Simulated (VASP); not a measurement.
A run of VASP 6.6.1:

Contents of INCAR:

```
  ALGO = Normal
  EDIFF = 1E-8
  ENCUT = 520
  GGA = PS
  ISIF = 2
  ISMEAR = -1
  LASPH = True
  LCHARG = False
  LEFG = True
  LREAL = False
  LWAVE = False
  NBANDS = 21
  NELM = 100
  PREC = Accurate
  SIGMA = 0.05
```

Contents of KPOINTS:

```
k-points
0
Gamma
  9 9 9
```

File POSCAR:

```
InBi
1.0
    0.0000000000      3.3835383100      3.3835383100
    3.3835383100      0.0000000000      3.3835383100
    3.3835383100      3.3835383100      0.0000000000
In Bi
1 1
Direct
    0.0000000000      0.0000000000      0.0000000000
    0.7500000000      0.7500000000      0.7500000000
```

Potentials or basis: VASP PAW PBE potentials, release 64 (In_d, Bi_d).

The run is started by

```sh
$ cat potpaw_PBE.64/In_d/POTCAR potpaw_PBE.64/Bi_d/POTCAR > POTCAR
$ mpirun -np 1 vasp_std > vasp.out
```

Hardware: 1 thread of AMD EPYC 9R45 96-Core Processor (Zen 5), with other jobs on the host.

How long does it take, and how much memory?

Wall time 30 s on 1 thread of AMD EPYC 9R45 96-Core Processor (Zen 5) (shared host), peak memory 0.2 GiB. Counts: scf iterations 15, k points 35.
